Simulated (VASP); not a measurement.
A run of VASP 6.6.1:

INCAR

```
SYSTEM = Ba2TeMo2
PREC     = Accurate       ! precision mode
ENCUT    = 500            ! plane-wave cutoff, eV
EDIFF    = 1E-6           ! SCF threshold, eV
ISMEAR   = 0              ! smearing method
SIGMA    = 0.2            ! smearing width, eV
LREAL    = .FALSE.        ! projectors in reciprocal space
LASPH    = .TRUE.         ! aspherical terms in the spheres
NELM     = 120            ! most SCF steps
ALGO     = Normal         ! electronic algorithm
ISIF     = 2              ! what is computed and relaxed
LWAVE    = .FALSE.        ! write WAVECAR
LCHARG   = .FALSE.        ! write CHGCAR
GGA      = PE             ! functional
NBANDS   = 35             ! bands
GGA_COMPAT= .FALSE.
```

Contents of KPOINTS:

```
regular mesh
0
G
  4 4 3
  0 0 0
```

The input POSCAR:

```
Ba2TeMo2
1.0
    6.0542359072      0.0000000000      0.0000000000
   -3.0271179536      5.2431220962      0.0000000000
    0.0000000000      0.0000000000      7.5265618463
Ba Te Mo
2 1 2
Direct
    0.3333333333      0.6666666667      0.5000000000
    0.6666666667      0.3333333333      0.5000000000
    0.0000000000      0.0000000000      0.5000000000
    0.0000000000      0.0000000000      0.8712299654
    0.0000000000      0.0000000000      0.1287700346
```

Potentials or basis: VASP PAW PBE potentials, release 64 (Ba_sv, Te, Mo_sv).

Run with:

```sh
$ cat potpaw_PBE.64/Ba_sv/POTCAR potpaw_PBE.64/Te/POTCAR potpaw_PBE.64/Mo_sv/POTCAR > POTCAR
$ mpirun -np 1 vasp_std > vasp.out
```

Hardware: 1 thread of Intel Xeon 8481C (shared host).

**Question.** How long does it take, and how much memory?

**Answer.** Wall time 88 s on 1 thread of Intel Xeon 8481C, on a shared host, peak memory 0.37 GiB. Counts: scf iterations 16, k points 8.
